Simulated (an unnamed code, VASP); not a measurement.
Ag: VASP beside the unnamed code

```
CELL_PARAMETERS angstrom
0.00000 2.84497 2.84497
2.84497 0.00000 2.84497
2.84497 2.84497 0.00000
ATOMIC_POSITIONS crystal
Ag 0.12500 0.12500 0.12500
Ag 0.87500 0.87500 0.87500
```

Alike in both runs: task relaxation of cell and atoms; functional PBEsol; k mesh 10 × 10 × 10; occupations fermi-dirac, width 0.1 eV; no spin polarisation.

|  | VASP | unnamed code |
| --- | --- | --- |
| version | VASP 6.6.1 | unnamed code |
| potentials or method | VASP PAW PBE potentials, release 64 (Ag), cutoff 600 eV | plane waves (420 eV) with PAW, scalar-relativistic |
| valence electrons in the cell | 22 | 38 |

|  | VASP | unnamed code | unnamed code less VASP |
| --- | --- | --- | --- |
| relaxed volume (Å³/atom) | 27.41 | 27.49 | +0.085 |
| relaxed cell length with the largest relative difference (Å) | 4.264 | 4.268 | +0.0044 |

VASP's potentials were made for PBE, not for PBEsol, and the unnamed code warns of the same on its side. VASP's potentials hold 22 valence electrons a cell and the unnamed code's 38, so a difference there can come from the potentials and not from the codes.

Noted on VASP's run: the volume moved by over 15 %.
